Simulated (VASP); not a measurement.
# Zn7PdO8 (P3m1) in VASP: further runs, part 2 of 2

VASP 6.6.1.

**5. Single point, PBEsol+U, collinear spin**

File INCAR:

```
SYSTEM = Zn7PdO8
PREC = Accurate
ENCUT = 520
EDIFF = 1E-7
ISMEAR = 0
SIGMA = 0.05
LREAL = Auto
LASPH = .True.
NELM = 150
ALGO = Normal
ISIF = 2
LWAVE = .False.
LCHARG = .False.
ISPIN = 2
MAGMOM = 1.1 0.02 0.01 0.01 0.01 0.01 0.01 0 0.19 0 0 0 0.2 0.2 0.17 0
LORBIT = 11
LMAXMIX = 4
LDAU = .True.
LDAUTYPE = 2
LDAUL = 2 -1 -1
LDAUU = 2 0 0
LDAUJ = 0 0 0
LDAUPRINT = 1
GGA = PS
NBANDS = 89
LUSENCCL = .False.
```

File KPOINTS:

```
regular mesh
0
Gamma
  3 3 3
  0 0 0
```

File POSCAR:

```
Zn7PdO8
1.0
    6.4988000000      0.0000000000      0.0000000000
   -3.2494000000      5.6281259000      0.0000000000
    0.0000000000      0.0000000000      5.2038000000
Pd Zn O
1 7 8
Direct
    0.1666666667      0.3333333333      0.0055080751
    0.1625697746      0.8312848873      0.0021773686
    0.6687151127      0.3374302254      0.0021773686
    0.6687151127      0.8312848873      0.0021773686
    0.3364086065      0.1635913935      0.4987452301
    0.3364086065      0.6728172130      0.4987452301
    0.8271827870      0.1635913935      0.4987452301
    0.8333333333      0.6666666667      0.5005415688
    0.1666666667      0.3333333333      0.4101812877
    0.1645051593      0.8322525797      0.3793578361
    0.6677474203      0.3354948407      0.3793578361
    0.6677474203      0.8322525797      0.3793578361
    0.3467667830      0.1532332170      0.8734159128
    0.3467667830      0.6935335660      0.8734159128
    0.8064664340      0.1532332170      0.8734159128
    0.8333333333      0.6666666667      0.8794800252
```

Potentials or basis: VASP PAW PBE potentials, release 64 (Pd, Zn, O).

On the command line:

```console
$ cat potpaw_PBE.64/Pd/POTCAR potpaw_PBE.64/Zn/POTCAR potpaw_PBE.64/O/POTCAR > POTCAR
$ mpirun -np 1 vasp_std > vasp.out
```

OUTCAR:

```text
SYSTEM = Zn7PdO8
   PREC = Accurate
   ENCUT = 520
   EDIFF = 1E-7
   ISMEAR = 0
   LREAL = Auto
   LASPH = .True.
   NELM = 150
   ISIF = 2
   ISPIN = 2
   LORBIT = 11
   GGA = PS

 ion  position               nearest neighbor table
   1  0.167  0.333  0.006-   9 2.11  13 2.14  15 2.14  14 2.14   5 3.20   7 3.20   6 3.20
   2  0.163  0.831  0.002-  14 1.94  13 1.94  16 1.96  10 1.96
   3  0.669  0.337  0.002-  13 1.94  15 1.94  16 1.96  11 1.96
   4  0.669  0.831  0.002-  14 1.94  15 1.94  16 1.96  12 1.96
   5  0.336  0.164  0.499-  13 1.95   9 1.97  11 1.97  10 1.97   1 3.20
   6  0.336  0.673  0.499-  14 1.95   9 1.97  12 1.97  10 1.97   1 3.20
   7  0.827  0.164  0.499-  15 1.95   9 1.97  11 1.97  12 1.97   1 3.20
   8  0.833  0.667  0.501-  12 1.97  10 1.97  11 1.97  16 1.97
   9  0.167  0.333  0.410-   5 1.97   7 1.97   6 1.97   1 2.11
  10  0.165  0.832  0.379-   2 1.96   6 1.97   5 1.97   8 1.97
  11  0.668  0.335  0.379-   3 1.96   5 1.97   7 1.97   8 1.97
  12  0.668  0.832  0.379-   4 1.96   6 1.97   7 1.97   8 1.97
  13  0.347  0.153  0.873-   3 1.94   2 1.94   5 1.95   1 2.14
  14  0.347  0.694  0.873-   4 1.94   2 1.94   6 1.95   1 2.14
  15  0.806  0.153  0.873-   3 1.94   4 1.94   7 1.95   1 2.14
  16  0.833  0.667  0.879-   4 1.96   2 1.96   3 1.96   8 1.97

  LATTYP: Found a hexagonal cell.
 ALAT       =     6.4988000000
 C/A-ratio  =     0.8007324429

  Lattice vectors:
[... 1991 lines left out ...]
  energy-cutoff  :      520.00
  volume of cell :      190.33
      direct lattice vectors                 reciprocal lattice vectors
     6.498800000  0.000000000  0.000000000     0.153874561  0.088839519 -0.000000000
    -3.249400000  5.628125900  0.000000000     0.000000000  0.177679039  0.000000000
     0.000000000  0.000000000  5.203800000     0.000000000 -0.000000000  0.192167262

 POSITION                                       TOTAL-FORCE (eV/Angst)
 -----------------------------------------------------------------------------------
      0.00000      1.87604      0.02866         0.000098      0.000057     -0.066563
     -1.64467      4.67858      0.01133        -0.013016     -0.007515      0.022190
      3.24940      1.89910      0.01133         0.000060      0.015001      0.022203
      1.64467      4.67858      0.01133         0.013021     -0.007449      0.022203
      1.65468      0.92071      2.59537         0.010346     -0.005950     -0.006511
      0.00000      3.78670      2.59537         0.000020      0.011934     -0.006511
[... 8 lines left out ...]
      4.74315      0.86242      4.54508         0.222340      0.128368      0.073028
      3.24940      3.75208      4.57664         0.000031      0.000018     -0.005748
 -----------------------------------------------------------------------------------
    total drift:                               -0.000035     -0.000038     -0.011411

  FREE ENERGIE OF THE ION-ELECTRON SYSTEM (eV)
  ---------------------------------------------------
  free  energy   TOTEN  =       -76.6948562251 eV

  energy  without entropy=      -76.6914638204  energy(sigma->0) =      -76.69316002

 total charge

# of ion       s       p       d       tot
------------------------------------------
    1        0.361   0.434   8.507   9.303
    2        0.475   0.531   9.910  10.916
    3        0.475   0.531   9.910  10.916
    4        0.475   0.531   9.910  10.916
    5        0.469   0.511   9.905  10.886
    6        0.469   0.511   9.905  10.886
[... 8 lines left out ...]
   15        1.554   3.416   0.000   4.970
   16        1.545   3.446   0.000   4.991
--------------------------------------------------
tot         16.055  31.501  77.858 125.414

 magnetization (x)

# of ion       s       p       d       tot
------------------------------------------
    1       -0.001   0.054   1.174   1.227
    2       -0.002  -0.002   0.015   0.011
    3       -0.002  -0.002   0.015   0.011
    4       -0.002  -0.002   0.015   0.011
    5       -0.001  -0.000   0.011   0.010
    6       -0.001  -0.000   0.011   0.010
[... 8 lines left out ...]
   15        0.004   0.163   0.000   0.167
   16       -0.000   0.001   0.000   0.001
--------------------------------------------------
tot          0.007   0.696   1.253   1.956
```

OSZICAR:

```text
N       E                     dE             d eps       ncg     rms          rms(c)
DAV:   1     0.176964336396E+04    0.17696E+04   -0.63886E+04  3568   0.224E+03
DAV:   2     0.277246403225E+03   -0.14924E+04   -0.13927E+04  3560   0.597E+02
DAV:   3    -0.569150694166E+02   -0.33416E+03   -0.31825E+03  3775   0.238E+02
[... 14 lines left out ...]
DAV:  18    -0.766948672818E+02    0.28753E-04   -0.50532E-04  5151   0.752E-02    0.311E-02
DAV:  19    -0.766948559214E+02    0.11360E-04   -0.35152E-04  5016   0.547E-02    0.212E-02
DAV:  20    -0.766948561875E+02   -0.26608E-06   -0.66760E-05  4639   0.400E-02    0.108E-02
DAV:  21    -0.766948563083E+02   -0.12085E-06   -0.39803E-06  4887   0.125E-02    0.512E-03
DAV:  22    -0.766948562745E+02    0.33823E-07   -0.51206E-06  4863   0.872E-03    0.220E-03
DAV:  23    -0.766948562251E+02    0.49415E-07   -0.27834E-07  2692   0.363E-03
   1 F= -.76694856E+02 E0= -.76693160E+02  d E =-.339240E-02  mag=     2.0735
```

stdout:

```text
Offloading initialized ...    1 GPUs detected
 POSCAR found type information on POSCAR PdZnO
 POSCAR found :  3 types and      16 ions
 scaLAPACK will be used selectively (only on CPU)
 -----------------------------------------------------------------------------
|                                                                             |
|                                                                             |
|     You enforced a specific xc type in the INCAR file but a different       |
|     I HOPE YOU KNOW WHAT YOU ARE DOING!                                     |
|                                                                             |
 -----------------------------------------------------------------------------

 LDA part: xc-table for (Slater+PW92), standard interpolation
 POSCAR, INCAR and KPOINTS ok, starting setup
 FFT: planning ... GRIDC
 FFT: planning ... GRID_SOFT
 FFT: planning ... GRID
 WAVECAR not read
 entering main loop
```

It took 2.7 min on 1 × NVIDIA H100 80GB with 1 thread of AMD EPYC 7R13 (Zen 3), shared host; peak memory 1.5 GiB.

Results:

* Free energy: -76.6949 eV
* Pressure: 3.3 GPa
* Largest force: 0.267 eV/Å
* Net moment: 2.07 μB per cell
* Site moments: Pd +1.23; Zn +0.01, +0.00 (each value once); O +0.16, +0.00, +0.17 (each value once) μB
* Valence electrons inside the program's atomic spheres: Pd 9.30; Zn 10.92, 10.89, 10.88 (each value once); O 4.96, 4.99, 4.97 (each value once)

Forces on the atoms (eV/Å):
```
Pd   0.000  0.000 -0.067
Zn  -0.013 -0.008  0.022
Zn   0.000  0.015  0.022
Zn   0.013 -0.007  0.022
Zn   0.010 -0.006 -0.007
Zn   0.000  0.012 -0.007
Zn  -0.010 -0.006 -0.006
Zn   0.000  0.000 -0.001
O    0.000  0.000 -0.156
O   -0.001 -0.001 -0.012
O    0.000  0.002 -0.012
O    0.001 -0.001 -0.012
O   -0.223  0.129  0.073
O    0.000 -0.257  0.073
O    0.222  0.128  0.073
O    0.000  0.000 -0.006
```

Levels at points of the mesh, in eV from the Fermi level:
Spin up:
```tsv
k point	band 70	band 71	band 72	band 73	band 74	band 75
(0.00, 0.00, 0.00)	-0.77	-0.35	-0.35	-0.09	4.38	4.99
```
Spin down:
```tsv
k point	band 66	band 67	band 68	band 69	band 70	band 71	band 72	band 73	band 74	band 75
(0.00, 0.00, 0.00)	-1.29	-1.27	-1.12	-1.12	-0.03	0.28	0.43	0.43	4.40	5.03
```

Eigenvalues of the final occupation matrices:
```csv
site,spin,trace,eigenvalues
site 1 d,1,4.86,0.96 0.96 0.98 0.98 0.98
site 1 d,2,3.69,0.36 0.70 0.70 0.96 0.96
```

Caveat: the k points lie up to 0.40 Å⁻¹ apart; the PAW data sets were made with another functional, which shifts forces and pressure a little.

**6. Single point, PBEsol+U, collinear spin**

File INCAR:

```
SYSTEM = Zn7PdO8
ALGO = Normal ; EDIFF = 1E-7
ENCUT = 520 ; GGA = PS
ISIF = 2 ; ISMEAR = 0
ISPIN = 2 ; LASPH = .TRUE.
LCHARG = .FALSE. ; LDAU = .TRUE.
LDAUJ = 0 0 0 ; LDAUL = 2 -1 -1
LDAUPRINT = 1 ; LDAUTYPE = 2
LDAUU = 2 0 0 ; LMAXMIX = 4
LORBIT = 11 ; LREAL = Auto
LUSENCCL = .FALSE. ; LWAVE = .FALSE.
MAGMOM = 1.1 0.01 0.01 0.02 0.01 0.01 0.01 0 0.19 0 0 0 0.17 0.2 0.2 0 ; NBANDS = 89
NELM = 150 ; PREC = Accurate
SIGMA = 0.05
```

File KPOINTS:

```
k-points
0
G
  3 3 3
  0 0 0
```

POSCAR is that of step 5.

Potentials or basis: VASP PAW PBE potentials, release 64 (Pd, Zn, O).

On the command line:

```console
$ cat potpaw_PBE.64/Pd/POTCAR potpaw_PBE.64/Zn/POTCAR potpaw_PBE.64/O/POTCAR > POTCAR
$ mpirun -np 1 vasp_std > vasp.out
```

Wall time 2.9 min (1 × NVIDIA H100 80GB with 1 thread of AMD EPYC 7R13 (Zen 3), shared host); peak memory 1.5 GiB.

The run converged. Its results:

```
Free energy                                           : -76.6949 eV
Pressure                                              : 3.3 GPa
Largest force                                         : 0.267 eV/Å
Net moment                                            : 2.07 μB per cell
Site moments                                          : Pd +1.23; Zn +0.01, +0.00 (each value once); O +0.16, +0.00, +0.17 (each value once) μB
Valence electrons inside the program's atomic spheres : Pd 9.30; Zn 10.92, 10.89, 10.88 (each value once); O 4.96, 4.99, 4.97 (each value once)
```

Forces in eV/Å, atoms in the order of the input:
```
Pd   0.000  0.000 -0.067
Zn  -0.013 -0.008  0.022
Zn   0.000  0.015  0.022
Zn   0.013 -0.008  0.022
Zn   0.010 -0.006 -0.006
Zn   0.000  0.012 -0.006
Zn  -0.010 -0.006 -0.006
Zn   0.000  0.000 -0.001
O    0.000  0.000 -0.156
O   -0.001 -0.001 -0.012
O    0.000  0.002 -0.012
O    0.001 -0.001 -0.012
O   -0.223  0.129  0.073
O    0.000 -0.257  0.073
O    0.223  0.129  0.073
O    0.000  0.000 -0.006
```

Stress tensor (GPa, compression positive):
```
3.20 0.00 0.00
0.00 3.20 0.00
0.00 0.00 3.55
```

Levels at points of the mesh, in eV from the Fermi level:
Spin up:
| k point | band 68 | band 69 | band 70 | band 71 | band 72 | band 73 | band 74 | band 75 | band 76 | band 77 |
| --- | --- | --- | --- | --- | --- | --- | --- | --- | --- | --- |
| (0.00, 0.00, 0.00) | -1.25 | -1.25 | -0.77 | -0.35 | -0.35 | -0.09 | 4.38 | 4.99 | 4.99 | 4.99 |
Spin down:
```
           k point  band 66  band 67  band 68  band 69  band 70  band 71  band 72  band 73  band 74  band 75
(0.00, 0.00, 0.00)    -1.29    -1.27    -1.12    -1.12    -0.03     0.28     0.43     0.43     4.40     5.03
```

Eigenvalues of the final occupation matrices:
```
    site  spin  trace               eigenvalues
site 1 d     1   4.86  0.96 0.96 0.98 0.98 0.98
site 1 d     2   3.69  0.36 0.70 0.70 0.96 0.96
```

Caveat: the k points lie up to 0.40 Å⁻¹ apart; the PAW data sets were made with another functional, which shifts forces and pressure a little.
